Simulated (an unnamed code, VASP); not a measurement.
Ni3O4 in VASP and in the unnamed code

File INCAR:

```
ALGO     = Normal         # electronic algorithm
EDIFF    = 1E-6           # SCF threshold, eV
ENCUT    = 520            # plane-wave cutoff, eV
GGA      = PS             # functional
ISIF     = 2              # what is computed and relaxed
ISMEAR   = 0              # smearing method
LASPH    = True           # aspherical terms in the spheres
LCHARG   = False          # write CHGCAR
LREAL    = False          # projectors in reciprocal space
LWAVE    = False          # write WAVECAR
NBANDS   = 36             # bands
NELM     = 60             # most SCF steps
PREC     = Accurate       # precision mode
SIGMA    = 0.15           # smearing width, eV
```

Contents of KPOINTS:

```
k-points
0
Gamma
  8 8 14
```

POSCAR

```
Ni3O4
1.0
    2.9242323582     -3.9238236797      0.0000000000
    2.9242323582      3.9238236797      0.0000000000
    0.0000000000      0.0000000000      2.8472645958
Ni O
3 4
Direct
    0.4997594836      0.0002577860      0.5000000000
    0.0002577860      0.4997594836      0.5000000000
    0.0041053120      0.0041053120      0.0000000000
    0.7801945556      0.7801945556      0.5000000000
    0.2044167904      0.2044167904      0.5000000000
    0.2372967913      0.7629678967      0.0000000000
    0.7629678967      0.2372967913      0.0000000000
```

Input for the unnamed code:

```yaml
crystal:
  lattice:
    - [2.9242323582, -3.9238236797, 0.0]
    - [2.9242323582, 3.9238236797, 0.0]
    - [0.0, 0.0, 2.8472645958]
  atoms:
    - { symbol: Ni, position: [0.4997594836, 0.000257786, 0.5] }
    - { symbol: Ni, position: [0.000257786, 0.4997594836, 0.5] }
    - { symbol: Ni, position: [0.004105312, 0.004105312, 0.0] }
    - { symbol: O, position: [0.7801945556, 0.7801945556, 0.5] }
    - { symbol: O, position: [0.2044167904, 0.2044167904, 0.5] }
    - { symbol: O, position: [0.2372967913, 0.7629678967, 0.0] }
    - { symbol: O, position: [0.7629678967, 0.2372967913, 0.0] }
basis:
  ecutwfc: 420
kpoints:
  mp_grid: { grid: [8, 8, 14] }
hamiltonian:
  xc: pbesol
scf:
  occupations: { method: gaussian, width: 0.15 }
output:
  forces: true
  stress: true
  eigenvalues: true
```

Change from the starting cell: mode 20 (577.5 1/cm) frozen in, largest displacement +0.045 Å.

Alike in both runs: task single point; functional PBEsol; k mesh 8 × 8 × 14; occupations gaussian, width 0.15 eV; no spin polarisation.

|  | VASP | unnamed code |
| --- | --- | --- |
| version | VASP 6.6.1 | unnamed code |
| potentials or method | VASP PAW PBE potentials, release 64 (Ni, O) | scalar-relativistic, plane waves, PAW |
| plane-wave cutoff (eV) | 520 | 420 |
| valence electrons in the cell | 54 | 78 |

|  | VASP | unnamed code | unnamed code less VASP |
| --- | --- | --- | --- |
| gap on the k mesh at the Fermi level (eV) | none | none | - |
| pressure (GPa) | 0.6 | 0.3 | -0.31 |
| traceless stress, the component that is largest in VASP (GPa) | 0.53 | 0.51 | -0.022 |
| rms of the force components (eV/Å) | 0.472 | 0.466 | -0.0053 |

VASP's potentials were made for PBE, not for PBEsol. Atom by atom the forces differ by 0.020 eV/Å (rms over components). A gap of «none» marks a metal or a gap that the smearing closes. VASP's potentials hold 54 valence electrons a cell and the unnamed code's 78, so a difference there can come from the potentials and not from the codes.

How long it took:

|  | VASP | unnamed code |
| --- | --- | --- |
| wall time | not given | 11 s |
| run on | 1 core | 2 threads |
| processor | Intel Xeon 6975P-C (Granite Rapids) | AMD EPYC 9R45 (Zen 5) |
| launch command | `mpirun -np 1 vasp_std > vasp.out` | `dft run input.yaml --threads 2 --pin off --max-ram 5120MiB --backend cpu --events-out ev --progress --plain --runs-dir out` |

Each time is that of a single run on a shared host, so it is rough. A run may also have computed things that aren't shown. The unnamed code was a development build. These times show the scale of the cost.
